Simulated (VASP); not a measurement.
Input of a VASP 6.6.1 run:

Contents of INCAR:

```
PREC = Accurate
ENCUT = 410
EDIFF = 1E-6
ISMEAR = 0
SIGMA = 0.1
LREAL = F
LASPH = T
NELM = 120
ALGO = Normal
ISIF = 2
LWAVE = F
LCHARG = F
LDIPOL = T
IDIPOL = 3
DIPOL = 0.5 0.5 0.375
GGA = PE
IVDW = 12
NBANDS = 27
GGA_COMPAT = F
NELMDL = -8
```

File KPOINTS:

```
regular mesh
0
Gamma
  9 9 1
```

Contents of POSCAR:

```
GeSb
1.0
    4.0457706693      0.0000000000      0.0000000000
   -2.0228853346      3.5037401775      0.0000000000
    0.0000000000      0.0000000000     19.8341998421
Ge Sb
2 2
Direct
    0.3333333333      0.6666666667      0.2613798927
    0.6666666667      0.3333333333      0.2268808440
    0.6666666667      0.3333333333      0.5472466713
    0.3333333333      0.6666666667      0.4640601133
```

Potentials or basis: VASP PAW PBE potentials, release 64 (Ge_d, Sb).

Run with:

```bash
$ cat potpaw_PBE.64/Ge_d/POTCAR potpaw_PBE.64/Sb/POTCAR > POTCAR
$ mpirun -np 1 vasp_std > vasp.out
```

**Question.** Predict the band gap on the k mesh.

**Answer.** 0.02 eV.

**Question.** Predict the largest force.

**Answer.** 0.332 eV/Å.

Forces in eV/Å, atoms in the order of the input:
```
Ge   0.000  0.000  0.166
Ge   0.000  0.000  0.016
Sb   0.000  0.000  0.151
Sb   0.000  0.000 -0.332
```

Caveat: spin-orbit coupling is left out, which moves the levels of the heavy elements.

Time and hardware: the PBE+D3(BJ) single point behind this (4 atoms in its input) took 4.1 min on one MPI rank of Intel Xeon 8481C. The host was shared with other jobs, which can slow a run.
